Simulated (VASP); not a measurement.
# Co (P6_3/mmc) in VASP: notebook

Runs on Co. Level: LDA. Tasks: single point.

Everything below comes from runs of VASP 6.6.1. Logs are shortened: lines on timing, memory, paths and dates and some standing lists are left out, and cuts for length are marked.

### Step 1. The cell of the first run

Symmetry: P6_3/mmc, No. 194, hexagonal system. The conventional cell has a = 2.429 Å, b = 2.429 Å, c = 3.918 Å, α = 90.00°, β = 90.00°, γ = 120.00°. Co (site symmetry -6m2) has 12 Co at 2.41 to 2.43 Å within 3.2 Å.

### Step 2. Single point, LDA, collinear spin, antiferromagnetic start

The input, INCAR:

```
PREC     = Accurate       # precision mode
ENCUT    = 520            # plane-wave cutoff, eV
EDIFF    = 1E-6           # SCF threshold, eV
ISMEAR   = 0              # smearing method
SIGMA    = 0.05           # smearing width, eV
LREAL    = F              # projectors in reciprocal space
LASPH    = T              # aspherical terms in the spheres
NELM     = 150            # most SCF steps
ALGO     = Normal         # electronic algorithm
ISIF     = 2              # what is computed and relaxed
LWAVE    = F              # write WAVECAR
LCHARG   = F              # write CHGCAR
ISPIN    = 2              # spin polarisation
MAGMOM   = 1.5 1.5 -1.5 -1.5 # initial moments
LORBIT   = 11             # projections on sites
LMAXMIX  = 4              # l up to which the mixer works
NBANDS   = 30             # bands
```

The input, KPOINTS:

```
Automatic mesh
0
Gamma
  16 16 6
```

The input, POSCAR:

```
Co
1.0
    2.4294651523      0.0000000000      0.0000000000
   -1.2147325761      2.1039785395      0.0000000000
    0.0000000000      0.0000000000      7.8359489186
Co
4
Direct
    0.3333333333      0.6666666667      0.1250000000
    0.6666666667      0.3333333333      0.3750000000
    0.3333333333      0.6666666667      0.6250000000
    0.6666666667      0.3333333333      0.8750000000
```

Potentials or basis: VASP PAW LDA potentials, release 64 (Co).

Command:

```bash
> cat potpaw_LDA.64/Co/POTCAR > POTCAR
> mpirun -np 1 vasp_std > vasp.out
```

OUTCAR:

```text
PREC = Accurate
   ENCUT = 520
   EDIFF = 1E-6
   ISMEAR = 0
   LREAL = F
   LASPH = T
   NELM = 150
   ISIF = 2
   ISPIN = 2
   LORBIT = 11

 ion  position               nearest neighbor table
   1  0.333  0.667  0.125-   2 2.41   4 2.41   2 2.41   4 2.41   2 2.41   4 2.41
   2  0.667  0.333  0.375-   1 2.41   3 2.41   1 2.41   3 2.41   1 2.41   3 2.41
   3  0.333  0.667  0.625-   2 2.41   4 2.41   2 2.41   4 2.41   2 2.41   4 2.41
   4  0.667  0.333  0.875-   1 2.41   3 2.41   1 2.41   3 2.41   1 2.41   3 2.41

  LATTYP: Found a hexagonal cell.
 ALAT       =     2.4294651523
 C/A-ratio  =     3.2253802493

  Lattice vectors:

 A1 = (   2.4294651523,   0.0000000000,   0.0000000000)
 A2 = (  -1.2147325761,   2.1039785395,   0.0000000000)
 A3 = (   0.0000000000,   0.0000000000,   7.8359489186)

Analysis of symmetry for initial positions (statically):
=====================================================================
 Subroutine PRICEL returns following result:

  LATTYP: Found a hexagonal cell.
 ALAT       =     2.4294651523
 C/A-ratio  =     1.6126901247
[... 12 lines left out ...]
 Subroutine GETGRP returns: Found 24 space group operations
 (whereof 12 operations were pure point group operations)
 out of a pool of 24 trial point group operations.

The static configuration has the point symmetry D_3d.
 The point group associated with its full space group is D_6h.

Analysis of symmetry for dynamics (positions and initial velocities):
=====================================================================
 Subroutine PRICEL returns following result:

  LATTYP: Found a hexagonal cell.
 ALAT       =     2.4294651523
 C/A-ratio  =     1.6126901247
[... 12 lines left out ...]
 Subroutine GETGRP returns: Found 24 space group operations
 (whereof 12 operations were pure point group operations)
 out of a pool of 24 trial point group operations.

The dynamic configuration has the point symmetry D_3d.
 The point group associated with its full space group is D_6h.

Analysis of structural, dynamic, and magnetic symmetry:
=====================================================================
 Subroutine PRICEL returns following result:

  LATTYP: Found a hexagonal cell.
 ALAT       =     2.4294651523
 C/A-ratio  =     1.6126901247
[... 12 lines left out ...]
 Subroutine GETGRP returns: Found 12 space group operations
 (whereof 12 operations were pure point group operations)
 out of a pool of 24 trial point group operations.

The overall configuration has the point symmetry D_3d.

 Subroutine INISYM returns: Found 12 space group operations
 (whereof 12 operations are pure point group operations),
 and found     2 'primitive' translations

----------------------------------------------------------------------------------------

                                     Primitive cell

  volume of cell :      20.0269

  direct lattice vectors                    reciprocal lattice vectors
     2.429465152  0.000000000  0.000000000     0.411613231  0.237645009  0.000000000
    -1.214732576  2.103978539  0.000000000     0.000000000  0.475290019  0.000000000
     0.000000000  0.000000000  3.917974459     0.000000000  0.000000000  0.255233925

  length of vectors
     2.429465152  2.429465152  3.917974459     0.475290019  0.475290019  0.255233925

  position of ions in fractional coordinates (direct lattice)
     0.333333333  0.666666667  0.250000000
     0.666666667  0.333333333  0.750000000

  ion indices of the primitive-cell ions
   primitive index   ion index
                 1           1
                 2           2

----------------------------------------------------------------------------------------

 KPOINTS: Automatic mesh

Automatic generation of k-mesh.
 Grid dimensions read from file:
 generate k-points for:   16   16    6

 Generating k-lattice:

  Cartesian coordinates                     Fractional coordinates (reciprocal lattice)
     0.025725827  0.014852813  0.000000000     0.062500000 -0.000000000  0.000000000
     0.000000000  0.029705626  0.000000000     0.000000000  0.062500000  0.000000000
     0.000000000  0.000000000  0.021269494     0.000000000  0.000000000  0.166666667

  Length of vectors
     0.029705626  0.029705626  0.021269494

  Shift w.r.t. Gamma in fractional coordinates (k-lattice)
     0.000000000  0.000000000  0.000000000

 Subroutine IBZKPT returns following result:
 ===========================================

 Found    162 irreducible k-points:

 Following reciprocal coordinates:
            Coordinates               Weight
  0.000000  0.000000  0.000000      1.000000
  0.062500  0.000000  0.000000      6.000000
  0.125000  0.000000  0.000000      6.000000
  0.187500 -0.000000  0.000000      6.000000
  0.250000  0.000000  0.000000      6.000000
  0.312500  0.000000  0.000000      6.000000
[... 16 lines left out ...]
  0.187500  0.187500  0.000000      6.000000
  0.250000  0.187500  0.000000     12.000000
 [... further k-points ...]
   k-points           NKPTS =    162   k-points in BZ     NKDIM =    162   number of bands    NBANDS=     30
   number of dos      NEDOS =    301   number of ions     NIONS =      4
   total plane-waves  NPLWV =  19440
   dimension x,y,z NGX =    18 NGY =   18 NGZ =   60
   dimension x,y,z NGXF=    36 NGYF=   36 NGZF=  120
   ions per type =               4
   NGX,Y,Z   is equivalent  to a cutoff of  12.32, 12.32, 12.73 a.u.
   NGXF,Y,Z  is equivalent  to a cutoff of  24.63, 24.63, 25.46 a.u.
 SYSTEM =  unknown system
   PREC   = accura    normal or accurate (medium, high low for compatibility)
   ISTART =      0    job   : 0-new  1-cont  2-samecut
   ICHARG =      2    charge: 1-file 2-atom 10-const
   ISPIN  =      2    spin polarized calculation?
   LNONCOLLINEAR =      F non collinear calculations
   LSORBIT =      F    spin-orbit coupling
   LASPH  =      T    aspherical Exc in radial PAW
   ENCUT  =  520.0 eV  38.22 Ry    6.18 a.u.   4.52  4.52 14.57*2*pi/ulx,y,z
   NELM   =    150;   NELMIN=  2; NELMDL= -5     # of ELM steps
   EDIFF  = 0.1E-05   stopping-criterion for ELM
   LREAL  =      F    real-space projection
   EDIFFG = 0.1E-04   stopping-criterion for IOM
   NSW    =      0    number of steps for IOM
   IBRION =     -1    ionic relax: 0-MD 1-quasi-New 2-CG
   NFREE  =      0    steps in history (QN), initial steepest desc. (CG)
   ISIF   =      2    stress and relaxation
   ISYM   =      2    0-nonsym 1-usesym 2-fastsym
   POTIM  = 0.5000    time-step for ionic-motion
   TEBEG  =    0.0;   TEEND  =   0.0 temperature during run
   PSTRESS=    0.0 pullay stress
   NELECT =      36.0000    total number of electrons
   NUPDOWN=      -1.0000    fix difference up-down
   EMIN   =  10.00;   EMAX   =-10.00  energy-range for DOS
   EFERMI =   0.00;   METHOD = LEGACY
   ISMEAR =     0;   SIGMA  =   0.05  broadening in eV -4-tet -1-fermi 0-gaus
   EFERMI_NEDOS =   21; number of points for ismear=-14 and -15
   IALGO  =     38    algorithm
   IMIX   =      4    mixing-type and parameters
     AMIX     =   0.40;   BMIX     =  1.00
     AMIX_MAG =   1.60;   BMIX_MAG =  1.00
  volume/ion in A,a.u.               =      10.01        67.57
  Fermi-wavevector in a.u.,A,eV,Ry     =   1.579893  2.985566 33.961004  2.496063
  Thomas-Fermi vector in A             =   2.680204
   LORBIT       =     11    0 simple, 1 ext, 2 COOP (PROOUT), +10 PAW based schemes
   GGA     = CA    functional components
   LHFCALC =     F    Hartree Fock is set to
   AEXX    =    0.0000 exact exchange contribution
   IVDW    =     0    specifies the selected vdW correction
   LEPSILON=     F    determine dielectric tensor
   LRPA    =     F    only Hartree local field effects (RPA)
 spin polarized calculation
 Gauss-broadening in eV      SIGMA  =   0.05
  energy-cutoff  :      520.00
  volume of cell :       40.05
 maximum number of plane-waves:      1110
   NGX =  9   NGY =  9   NGZ = 29

 number of electron      35.9999982 magnetization      -0.0000000

 number of electron      35.9999982 magnetization       0.0000000

 Free energy of the ion-electron system (eV)
  ---------------------------------------------------
  ext. energy  EPLUGINS =         0.00000000
  ---------------------------------------------------
  free energy    TOTEN  =       -32.17709418 eV

  energy without entropy =      -32.16626661  energy(sigma->0) =      -32.17168040

 E-fermi :  11.1781     XC(G=0): -14.2232

 val. band max:       11.1778374671   @ k =   0.0625   0.0625   0.3333
 cond. band min:      11.1791159501   @ k =   0.0000   0.1250   0.3333
 fundamental gap:      0.0012784830
 Fermi energy:        11.1780576031

 spin component 1

 k-point     1 :       0.0000    0.0000    0.0000
  band No.  band energies     occupation
      1       1.8053      1.00000
      2       4.1928      1.00000
      3       4.2223      1.00000
      4       6.0182      1.00000
      5       8.4137      1.00000
      6       8.6882      1.00000
[... 781 lines left out ...]
     29      23.6939      0.00000
     30      25.6745      0.00000

 [... further k-points ...]

 spin component 2

 k-point     1 :       0.0000    0.0000    0.0000
  band No.  band energies     occupation
      1       1.8053      1.00000
      2       4.1928      1.00000
      3       4.2223      1.00000
      4       6.0182      1.00000
      5       8.4137      1.00000
      6       8.6882      1.00000
[... 781 lines left out ...]
     29      23.6939      0.00000
     30      25.6749      0.00000

 [... further k-points ...]

------------------------ aborting loop because EDIFF is reached ----------------------------------------

  FORCE on cell =-STRESS in cart. coord.  units (eV):
  Direction    XX          YY          ZZ          XY          YZ          ZX
  --------------------------------------------------------------------------------------
  -------------------------------------------------------------------------------------
  Total       -1.2917510     -1.2917510     -2.0250899     -0.0000000      0.0000000      0.0000000
  in kB      -51.6708758    -51.6708758    -81.0049045     -0.0000000      0.0000000      0.0000000
  external PRESSURE =     -61.4488854 kB  Pullay stress =       0.0000000 kB

 VOLUME and BASIS-vectors are now :
 -----------------------------------------------------------------------------
  energy-cutoff  :      520.00
  volume of cell :       40.05
      direct lattice vectors                 reciprocal lattice vectors
     2.429465152  0.000000000  0.000000000     0.411613231  0.237645009  0.000000000
    -1.214732576  2.103978539  0.000000000     0.000000000  0.475290019  0.000000000
     0.000000000  0.000000000  7.835948919     0.000000000  0.000000000  0.127616963

 POSITION                                       TOTAL-FORCE (eV/Angst)
 -----------------------------------------------------------------------------------
     -0.00000      1.40265      0.97949        -0.000000      0.000000      0.367079
      1.21473      0.70133      2.93848         0.000000     -0.000000     -0.367079
     -0.00000      1.40265      4.89747        -0.000000      0.000000      0.367079
      1.21473      0.70133      6.85646         0.000000     -0.000000     -0.367079
 -----------------------------------------------------------------------------------
    total drift:                                0.000000     -0.000000      0.000000

  FREE ENERGIE OF THE ION-ELECTRON SYSTEM (eV)
  ---------------------------------------------------
  free  energy   TOTEN  =       -32.1770941821 eV

  energy  without entropy=      -32.1662666088  energy(sigma->0) =      -32.17168040

 total charge

# of ion       s       p       d       tot
------------------------------------------
    1        0.522   0.589   7.336   8.447
    2        0.522   0.589   7.336   8.447
    3        0.522   0.589   7.336   8.447
    4        0.522   0.589   7.336   8.447
--------------------------------------------------
tot          2.087   2.354  29.346  33.787

 magnetization (x)

# of ion       s       p       d       tot
------------------------------------------
    1       -0.001  -0.006   1.081   1.074
    2       -0.001  -0.006   1.081   1.074
    3        0.001   0.006  -1.081  -1.074
    4        0.001   0.006  -1.081  -1.074
--------------------------------------------------
tot          0.000   0.000  -0.000  -0.000
```

It took 11 min on 1 thread of Intel Xeon 8259CL, shared host; peak memory 0.34 GiB.

Results:

```yaml
Free_energy: -32.1771 eV
Pressure: -6.1 GPa
Largest_force: 0.367 eV/Å
Band_gap_on_the_k_mesh: zero (filled and empty bands overlap)
Net_moment: 0.00 μB per cell
Site_moments: Co +1.07, -1.07 (each value once) μB
Valence_electrons_inside_the_program's_atomic_spheres: Co 8.45
```

Forces in eV/Å, atoms in the order of the input:
```
Co   0.000  0.000  0.367
Co   0.000  0.000 -0.367
Co   0.000  0.000  0.367
Co   0.000  0.000 -0.367
```

Stress tensor (GPa, compression positive):
```
-5.17  0.00  0.00
 0.00 -5.17  0.00
 0.00  0.00 -8.10
```

Caveat: the cell stands under tension; the antiferromagnetic order is the one typed at the start, and another may lie lower.

### Step 3. Single point, LDA

The input, INCAR:

```
ALGO     = Normal         # electronic algorithm
EDIFF    = 1E-7           # SCF threshold, eV
ENCUT    = 520            # plane-wave cutoff, eV
ISIF     = 2              # what is computed and relaxed
ISMEAR   = 0              # smearing method
LASPH    = True           # aspherical terms in the spheres
LCHARG   = False          # write CHGCAR
LREAL    = False          # projectors in reciprocal space
LWAVE    = False          # write WAVECAR
NBANDS   = 16             # bands
NELM     = 60             # most SCF steps
PREC     = Accurate       # precision mode
SIGMA    = 0.05           # smearing width, eV
```

The input, KPOINTS:

```
k-points
0
Gamma
  20 20 12
```

The input, POSCAR:

```
Co
1.0
    2.4294651523      0.0000000000      0.0000000000
   -1.2147325761      2.1039785395      0.0000000000
    0.0000000000      0.0000000000      3.9179744593
Co
2
Direct
    0.3333333333      0.6666666667      0.2500000000
    0.6666666667      0.3333333333      0.7500000000
```

Potentials or basis: VASP PAW LDA potentials, release 64 (Co).

Command:

```bash
> cat potpaw_LDA.64/Co/POTCAR > POTCAR
> mpirun -np 1 vasp_std > vasp.out
```

OUTCAR:

```text
EDIFF = 1E-7
   ENCUT = 520
   ISIF = 2
   ISMEAR = 0
   LASPH = True
   LREAL = False
   NELM = 60
   PREC = Accurate

 ion  position               nearest neighbor table
   1  0.333  0.667  0.250-   2 2.41   2 2.41   2 2.41   2 2.41   2 2.41   2 2.41
   2  0.667  0.333  0.750-   1 2.41   1 2.41   1 2.41   1 2.41   1 2.41   1 2.41

  LATTYP: Found a hexagonal cell.
 ALAT       =     2.4294651523
 C/A-ratio  =     1.6126901247

  Lattice vectors:

[... 642 lines left out ...]

 [... further k-points ...]

------------------------ aborting loop because EDIFF is reached ----------------------------------------

  FORCE on cell =-STRESS in cart. coord.  units (eV):
  Direction    XX          YY          ZZ          XY          YZ          ZX
  --------------------------------------------------------------------------------------
  -------------------------------------------------------------------------------------
  Total       -1.5492235     -1.5492235     -1.5814644     -0.0000000      0.0000000      0.0000000
  in kB     -123.9398784   -123.9398784   -126.5191994     -0.0000000      0.0000000      0.0000000
  external PRESSURE =    -124.7996521 kB  Pullay stress =       0.0000000 kB

 VOLUME and BASIS-vectors are now :
 -----------------------------------------------------------------------------
  energy-cutoff  :      520.00
  volume of cell :       20.03
      direct lattice vectors                 reciprocal lattice vectors
     2.429465152  0.000000000  0.000000000     0.411613231  0.237645009  0.000000000
    -1.214732576  2.103978539  0.000000000     0.000000000  0.475290019  0.000000000
     0.000000000  0.000000000  3.917974459     0.000000000  0.000000000  0.255233925

 POSITION                                       TOTAL-FORCE (eV/Angst)
 -----------------------------------------------------------------------------------
     -0.00000      1.40265      0.97949         0.000000     -0.000000      0.000000
      1.21473      0.70133      2.93848        -0.000000      0.000000      0.000000
 -----------------------------------------------------------------------------------
    total drift:                                0.000000     -0.000000     -0.000000

  FREE ENERGIE OF THE ION-ELECTRON SYSTEM (eV)
  ---------------------------------------------------
  free  energy   TOTEN  =       -16.0463077179 eV

  energy  without entropy=      -16.0401763170  energy(sigma->0) =      -16.04324202
```

OSZICAR:

```text
N       E                     dE             d eps       ncg     rms          rms(c)
DAV:   1     0.743856430723E+02    0.74386E+02   -0.84716E+03 10176   0.157E+03
DAV:   2    -0.164352864878E+02   -0.90821E+02   -0.83321E+02  9888   0.242E+02
DAV:   3    -0.187435808192E+02   -0.23083E+01   -0.22573E+01 12240   0.533E+01
DAV:   4    -0.187809017184E+02   -0.37321E-01   -0.37312E-01 13888   0.520E+00
DAV:   5    -0.187811533781E+02   -0.25166E-03   -0.25165E-03 12400   0.426E-01    0.158E+01
DAV:   6    -0.165018634615E+02    0.22793E+01   -0.11571E+01 10680   0.748E+01    0.521E+00
DAV:   7    -0.160939837219E+02    0.40788E+00   -0.16555E+00 11680   0.263E+01    0.198E+00
DAV:   8    -0.160536313542E+02    0.40352E-01   -0.18930E-02 16232   0.230E+00    0.666E-01
DAV:   9    -0.160464313877E+02    0.72000E-02   -0.13233E-03 14632   0.451E-01    0.776E-02
DAV:  10    -0.160463210786E+02    0.11031E-03   -0.90150E-05 11680   0.106E-01    0.386E-02
DAV:  11    -0.160463077599E+02    0.13319E-04   -0.71133E-06 17064   0.409E-02    0.521E-03
DAV:  12    -0.160463077179E+02    0.42055E-07   -0.71636E-07 11816   0.114E-02
   1 F= -.16046308E+02 E0= -.16043242E+02  d E =-.613140E-02
```

Wall time 34 s (1 thread of Intel Xeon 6975P-C (Granite Rapids), shared host); peak memory 0.19 GiB.

What came out:

```
Free energy            : -16.0463 eV
Pressure               : -12.5 GPa
Band gap on the k mesh : zero (bands 9 and 10 overlap by 1.63 eV)
```

Stress tensor (GPa, compression positive):
```
-12.39   0.00   0.00
  0.00 -12.39   0.00
  0.00   0.00 -12.65
```

Caveat: the cell stands under tension; the run has no spin polarisation. Spin polarisation is off, so any magnetic state and its effect on volume and gap are missing.

[end of part 1 of 2]
